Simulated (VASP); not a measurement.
# BiTe in VASP: single point with r2SCAN

Aim: the single point of BiTe with r2SCAN.

Everything below comes from runs of VASP 6.6.1. Logs are shortened: lines on timing, memory, paths and dates and some standing lists are left out, and cuts for length are marked.

### Step 1. The cell of the first run

The cell holds a slab with vacuum, 8 atoms: a = 4.573 Å, b = 4.573 Å, c = 24.700 Å, α = 90.00°, β = 90.00°, γ = 90.00°.

### Step 2. Single point, r2SCAN

POSCAR reads:

```
BiTe
1.0
    4.5725400085      0.0000000000      0.0000000000
    0.0000000000      4.5725400085      0.0000000000
    0.0000000000      0.0000000000     24.6998221417
Bi Te
4 4
Direct
    0.5000000000      0.5000000000      0.3041667810
    0.0000000000      0.0000000000      0.4342338406
    0.5000000000      0.5000000000      0.5657661625
    0.0000000000      0.0000000000      0.6958332286
    0.0000000000      0.0000000000      0.3095961351
    0.5000000000      0.5000000000      0.4276248443
    0.0000000000      0.0000000000      0.5723751515
    0.5000000000      0.5000000000      0.6904038565
```

INCAR.step1 reads:

```
PREC     = Accurate       # precision mode
ENCUT    = 520            # plane-wave cutoff, eV
ISMEAR   = 0              # smearing method
SIGMA    = 0.1            # smearing width, eV
LREAL    = False          # projectors in reciprocal space
LASPH    = True           # aspherical terms in the spheres
NELM     = 80             # most SCF steps
LDIPOL   = True         
IDIPOL   = 3            
DIPOL    = 0.5 0.5 0.500
NBANDS   = 52             # bands
GGA      = PE             # functional
ALGO     = Normal         # electronic algorithm
EDIFF    = 1E-4           # SCF threshold, eV
LWAVE    = True           # write WAVECAR
LCHARG   = False          # write CHGCAR
```

INCAR.step2 reads:

```
PREC     = Accurate       # precision mode
ENCUT    = 520            # plane-wave cutoff, eV
EDIFF    = 1E-7           # SCF threshold, eV
ISMEAR   = 0              # smearing method
SIGMA    = 0.1            # smearing width, eV
LREAL    = False          # projectors in reciprocal space
LASPH    = True           # aspherical terms in the spheres
NELM     = 80             # most SCF steps
ALGO     = Normal         # electronic algorithm
ISIF     = 2              # what is computed and relaxed
LWAVE    = False          # write WAVECAR
LCHARG   = False          # write CHGCAR
LDIPOL   = True         
IDIPOL   = 3            
DIPOL    = 0.5 0.5 0.500
METAGGA  = R2SCAN         # meta-GGA
LMIXTAU  = True         
NBANDS   = 52             # bands
ISTART   = 1
```

KPOINTS reads:

```
Automatic mesh
0
Gamma
  8 8 1
```

Potentials or basis: VASP PAW PBE potentials, release 64 (Bi_d, Te).

Started as:

```bash
$ cat potpaw_PBE.64/Bi_d/POTCAR potpaw_PBE.64/Te/POTCAR > POTCAR
$ cp INCAR.step1 INCAR
$ mpirun -np 1 vasp_std > vasp.out
$ cp INCAR.step2 INCAR
$ mpirun -np 1 vasp_std > vasp.out
```

OUTCAR:

```text
PREC = Accurate
   ENCUT = 520
   EDIFF = 1E-7
   ISMEAR = 0
   LREAL = False
   LASPH = True
   NELM = 80
   ISIF = 2
   METAGGA = R2SCAN
   ISTART = 1

 ion  position               nearest neighbor table
   1  0.500  0.500  0.304-   6 3.05   5 3.24   5 3.24   5 3.24   5 3.24
   2  0.000  0.000  0.434-   5 3.08   6 3.24   6 3.24   6 3.24   6 3.24   7 3.41
   3  0.500  0.500  0.566-   8 3.08   7 3.24   7 3.24   7 3.24   7 3.24   6 3.41
   4  0.000  0.000  0.696-   7 3.05   8 3.24   8 3.24   8 3.24   8 3.24
   5  0.000  0.000  0.310-   2 3.08   1 3.24   1 3.24   1 3.24   1 3.24
   6  0.500  0.500  0.428-   1 3.05   2 3.24   2 3.24   2 3.24   2 3.24   3 3.41
   7  0.000  0.000  0.572-   4 3.05   3 3.24   3 3.24   3 3.24   3 3.24   2 3.41
   8  0.500  0.500  0.690-   3 3.08   4 3.24   4 3.24   4 3.24   4 3.24

  LATTYP: Found a simple tetragonal cell.
 ALAT       =     4.5725400085
 C/A-ratio  =     5.4017727774

  Lattice vectors:

 A1 = (   4.5725400085,   0.0000000000,   0.0000000000)
 A2 = (   0.0000000000,   4.5725400085,   0.0000000000)
 A3 = (   0.0000000000,   0.0000000000,  24.6998221417)

Analysis of symmetry for initial positions (statically):
=====================================================================
 Subroutine PRICEL returns:
 Original cell was already a primitive cell.

 Routine SETGRP: Setting up the symmetry group for a
 simple tetragonal supercell.

 Subroutine GETGRP returns: Found 16 space group operations
 (whereof  8 operations were pure point group operations)
 out of a pool of 16 trial point group operations.

The static configuration has the point symmetry C_4v.
 The point group associated with its full space group is D_4h.

Analysis of symmetry for dynamics (positions and initial velocities):
=====================================================================
 Subroutine PRICEL returns:
 Original cell was already a primitive cell.

 Routine SETGRP: Setting up the symmetry group for a
 simple tetragonal supercell.

 Subroutine GETGRP returns: Found 16 space group operations
 (whereof  8 operations were pure point group operations)
 out of a pool of 16 trial point group operations.

The dynamic configuration has the point symmetry C_4v.
 The point group associated with its full space group is D_4h.

 Subroutine INISYM returns: Found 16 space group operations
 (whereof  8 operations are pure point group operations),
 and found     1 'primitive' translations

----------------------------------------------------------------------------------------

                                     Primitive cell

  volume of cell :     516.4269

  direct lattice vectors                    reciprocal lattice vectors
     4.572540008  0.000000000  0.000000000     0.218696829  0.000000000  0.000000000
     0.000000000  4.572540008  0.000000000     0.000000000  0.218696829  0.000000000
     0.000000000  0.000000000 24.699822142     0.000000000  0.000000000  0.040486121

  length of vectors
     4.572540008  4.572540008 24.699822142     0.218696829  0.218696829  0.040486121

  position of ions in fractional coordinates (direct lattice)
     0.500000000  0.500000000  0.304166781
     0.000000000  0.000000000  0.434233841
     0.500000000  0.500000000  0.565766162
     0.000000000  0.000000000  0.695833229
     0.000000000  0.000000000  0.309596135
     0.500000000  0.500000000  0.427624844
     0.000000000  0.000000000  0.572375151
     0.500000000  0.500000000  0.690403856

  ion indices of the primitive-cell ions
   primitive index   ion index
                 1           1
                 2           2
                 3           3
                 4           4
                 5           5
                 6           6
                 7           7
                 8           8

----------------------------------------------------------------------------------------

 KPOINTS: Automatic mesh

Automatic generation of k-mesh.
 Grid dimensions read from file:
 generate k-points for:    8    8    1

 Generating k-lattice:

  Cartesian coordinates                     Fractional coordinates (reciprocal lattice)
     0.027337104  0.000000000  0.000000000     0.125000000  0.000000000  0.000000000
     0.000000000  0.027337104  0.000000000     0.000000000  0.125000000  0.000000000
     0.000000000  0.000000000  0.040486121     0.000000000  0.000000000  1.000000000

  Length of vectors
     0.027337104  0.027337104  0.040486121

  Shift w.r.t. Gamma in fractional coordinates (k-lattice)
     0.000000000  0.000000000  0.000000000

 Subroutine IBZKPT returns following result:
 ===========================================

 Found     15 irreducible k-points:

 Following reciprocal coordinates:
            Coordinates               Weight
  0.000000  0.000000  0.000000      1.000000
  0.125000  0.000000  0.000000      4.000000
  0.250000  0.000000  0.000000      4.000000
  0.375000  0.000000  0.000000      4.000000
  0.500000  0.000000  0.000000      2.000000
  0.125000  0.125000  0.000000      4.000000
  0.250000  0.125000  0.000000      8.000000
  0.375000  0.125000  0.000000      8.000000
  0.500000  0.125000  0.000000      4.000000
  0.250000  0.250000  0.000000      4.000000
  0.375000  0.250000  0.000000      8.000000
  0.500000  0.250000  0.000000      4.000000
  0.375000  0.375000  0.000000      4.000000
  0.500000  0.375000  0.000000      4.000000
  0.500000  0.500000  0.000000      1.000000
   k-points           NKPTS =     15   k-points in BZ     NKDIM =     15   number of bands    NBANDS=     52
   number of dos      NEDOS =    301   number of ions     NIONS =      8
   total plane-waves  NPLWV = 248832
   dimension x,y,z NGX =    36 NGY =   36 NGZ =  192
   dimension x,y,z NGXF=    72 NGYF=   72 NGZF=  384
   ions per type =               4   4
   NGX,Y,Z   is equivalent  to a cutoff of  13.09, 13.09, 12.92 a.u.
   NGXF,Y,Z  is equivalent  to a cutoff of  26.18, 26.18, 25.85 a.u.
 SYSTEM =  unknown system
   PREC   = accura    normal or accurate (medium, high low for compatibility)
   ISTART =      1    job   : 0-new  1-cont  2-samecut
   ICHARG =      0    charge: 1-file 2-atom 10-const
   ISPIN  =      1    spin polarized calculation?
   LNONCOLLINEAR =      F non collinear calculations
   LSORBIT =      F    spin-orbit coupling
   LASPH  =      T    aspherical Exc in radial PAW
   ENCUT  =  520.0 eV  38.22 Ry    6.18 a.u.   8.50  8.50 45.93*2*pi/ulx,y,z
   NELM   =     80;   NELMIN=  2; NELMDL=  0     # of ELM steps
   EDIFF  = 0.1E-06   stopping-criterion for ELM
   LREAL  =      F    real-space projection
   EDIFFG = 0.1E-05   stopping-criterion for IOM
   NSW    =      0    number of steps for IOM
   IBRION =     -1    ionic relax: 0-MD 1-quasi-New 2-CG
   NFREE  =      0    steps in history (QN), initial steepest desc. (CG)
   ISIF   =      2    stress and relaxation
   ISYM   =      2    0-nonsym 1-usesym 2-fastsym
   POTIM  = 0.5000    time-step for ionic-motion
   TEBEG  =    0.0;   TEEND  =   0.0 temperature during run
   PSTRESS=    0.0 pullay stress
   NELECT =      84.0000    total number of electrons
   NUPDOWN=      -1.0000    fix difference up-down
   EMIN   =  10.00;   EMAX   =-10.00  energy-range for DOS
   EFERMI =   0.00;   METHOD = LEGACY
   ISMEAR =     0;   SIGMA  =   0.10  broadening in eV -4-tet -1-fermi 0-gaus
   EFERMI_NEDOS =   21; number of points for ismear=-14 and -15
   IALGO  =     38    algorithm
   IMIX   =      4    mixing-type and parameters
     AMIX     =   0.40;   BMIX     =  1.00
     AMIX_MAG =   1.60;   BMIX_MAG =  1.00
  volume/ion in A,a.u.               =      64.55       435.63
  Fermi-wavevector in a.u.,A,eV,Ry     =   0.893645  1.688744 10.865629  0.798601
  Thomas-Fermi vector in A             =   2.015749
   LORBIT       =      0    0 simple, 1 ext, 2 COOP (PROOUT), +10 PAW based schemes
   METAGGA = R2SCAN    functional components
   LHFCALC =     F    Hartree Fock is set to
   AEXX    =    0.0000 exact exchange contribution
   IVDW    =     0    specifies the selected vdW correction
   LEPSILON=     F    determine dielectric tensor
   LRPA    =     F    only Hartree local field effects (RPA)
 non-spin polarized calculation
 Gauss-broadening in eV      SIGMA  =   0.10
  energy-cutoff  :      520.00
  volume of cell :      516.43
 maximum number of plane-waves:     13969
 NGX is ok and might be reduce to    36

 number of electron      84.0000024 magnetization

 dipolmoment           0.000000      0.000000      0.000007 electrons x Angstroem

 Free energy of the ion-electron system (eV)
  ---------------------------------------------------
  ext. energy  EPLUGINS =         0.00000000
  ---------------------------------------------------
  free energy    TOTEN  =      -335.65822679 eV

  energy without entropy =     -335.63665724  energy(sigma->0) =     -335.64744201

 E-fermi :   1.5817     XC(G=0):  -5.6505

 val. band max:        1.5385756611   @ k =   0.5000   0.1250   0.0000
 cond. band min:       1.5871238591   @ k =   0.5000   0.1250   0.0000
 fundamental gap:      0.0485481980
 Fermi energy:         1.5816769516

 k-point     1 :       0.0000    0.0000    0.0000
  band No.  band energies     occupation
      1     -22.4044      2.00000
      2     -22.3982      2.00000
      3     -22.3870      2.00000
      4     -22.3869      2.00000
      5     -22.3865      2.00000
      6     -22.3865      2.00000
[... 44 lines left out ...]
     51       4.9134      0.00000
     52       5.1331      0.00000

 k-point     2 :       0.1250    0.0000    0.0000
  band No.  band energies     occupation
      1     -22.4035      2.00000
      2     -22.3977      2.00000
      3     -22.3879      2.00000
      4     -22.3879      2.00000
      5     -22.3856      2.00000
      6     -22.3856      2.00000
[... 44 lines left out ...]
     51       4.6124      0.00000
     52       4.8463      0.00000

 k-point     3 :       0.2500    0.0000    0.0000
  band No.  band energies     occupation
      1     -22.4011      2.00000
      2     -22.3967      2.00000
      3     -22.3903      2.00000
      4     -22.3901      2.00000
      5     -22.3837      2.00000
      6     -22.3837      2.00000
[... 44 lines left out ...]
     51       3.5665      0.00000
     52       4.9772      0.00000
[... 551 lines left out ...]
 k-point    14 :       0.5000    0.3750    0.0000
  band No.  band energies     occupation
      1     -22.4027      2.00000
      2     -22.4027      2.00000
      3     -22.3906      2.00000
      4     -22.3906      2.00000
      5     -22.3798      2.00000
      6     -22.3798      2.00000
[... 44 lines left out ...]
     51       5.6764      0.00000
     52       5.6764      0.00000

 k-point    15 :       0.5000    0.5000    0.0000
  band No.  band energies     occupation
      1     -22.4038      2.00000
      2     -22.4038      2.00000
      3     -22.3903      2.00000
      4     -22.3903      2.00000
      5     -22.3800      2.00000
      6     -22.3800      2.00000
[... 44 lines left out ...]
     51       5.6837      0.00000
     52       5.6837      0.00000

------------------------ aborting loop because EDIFF is reached ----------------------------------------

 vacuum level on the upper side and lower side of the slab       (xc-potential included)        -0.015        -0.016

  FORCE on cell =-STRESS in cart. coord.  units (eV):
  Direction    XX          YY          ZZ          XY          YZ          ZX
  --------------------------------------------------------------------------------------
  -------------------------------------------------------------------------------------
  Total       -0.9786476     -0.9786476     -0.1922643      0.0000000      0.0000000      0.0000000
  in kB       -3.0361840     -3.0361840     -0.5964862      0.0000000      0.0000000      0.0000000
  external PRESSURE =      -2.2229514 kB  Pullay stress =       0.0000000 kB

 VOLUME and BASIS-vectors are now :
 -----------------------------------------------------------------------------
  energy-cutoff  :      520.00
  volume of cell :      516.43
      direct lattice vectors                 reciprocal lattice vectors
     4.572540008  0.000000000  0.000000000     0.218696829  0.000000000  0.000000000
     0.000000000  4.572540008  0.000000000     0.000000000  0.218696829  0.000000000
     0.000000000  0.000000000 24.699822142     0.000000000  0.000000000  0.040486121

 POSITION                                       TOTAL-FORCE (eV/Angst)
 -----------------------------------------------------------------------------------
      2.28627      2.28627      7.51287        -0.000000      0.000000      0.005191
      0.00000      0.00000     10.72550        -0.000000     -0.000000      0.002412
      2.28627      2.28627     13.97432         0.000000      0.000000     -0.002412
      0.00000      0.00000     17.18696        -0.000000      0.000000     -0.005191
      0.00000      0.00000      7.64697        -0.000000      0.000000      0.007917
      2.28627      2.28627     10.56226        -0.000000     -0.000000     -0.000661
      0.00000      0.00000     14.13756        -0.000000     -0.000000      0.000661
      2.28627      2.28627     17.05285        -0.000000     -0.000000     -0.007917
 -----------------------------------------------------------------------------------
    total drift:                                0.000000      0.000000      0.000769

  FREE ENERGIE OF THE ION-ELECTRON SYSTEM (eV)
  ---------------------------------------------------
  free  energy   TOTEN  =      -335.6582267877 eV

  energy  without entropy=     -335.6366572415  energy(sigma->0) =     -335.64744201

 vacuum level on the upper side and lower side of the slab         5.587         5.587
```

Wall time 24 min (1 thread of Intel Xeon 6975P-C (Granite Rapids), shared host); peak memory 0.78 GiB.

What came out:

- Free energy: -335.6582 eV
- Largest force: 0.008 eV/Å
- Band gap on the k mesh: zero (bands 42 and 43 overlap by 1.22 eV)

Forces on the atoms (eV/Å):
```
Bi   0.000  0.000  0.005
Bi   0.000  0.000  0.002
Bi   0.000  0.000 -0.002
Bi   0.000  0.000 -0.005
Te   0.000  0.000  0.008
Te   0.000  0.000 -0.001
Te   0.000  0.000  0.001
Te   0.000  0.000 -0.008
```

Levels at points of the mesh, in eV from the Fermi level:
| k point | band 38 | band 39 | band 40 | band 41 | band 42 | band 43 | band 44 | band 45 |
| --- | --- | --- | --- | --- | --- | --- | --- | --- |
| (0.00, 0.00, 0.00) | -2.91 | -2.28 | -1.70 | -0.57 | 0.69 | 2.24 | 2.24 | 2.41 |
| (0.50, 0.00, 0.00) | -2.15 | -1.91 | -1.91 | -0.54 | -0.54 | -0.44 | -0.44 | -0.28 |
| (0.50, 0.50, 0.00) | -3.80 | -2.53 | -2.53 | 0.61 | 0.61 | 2.52 | 2.52 | 2.74 |

Caveat: the PAW data sets were made with another functional, which shifts forces and pressure a little; spin-orbit coupling is left out, which moves the levels of the heavy elements.

The gap in the log of VASP goes by the Fermi energy; the results here count the filled bands.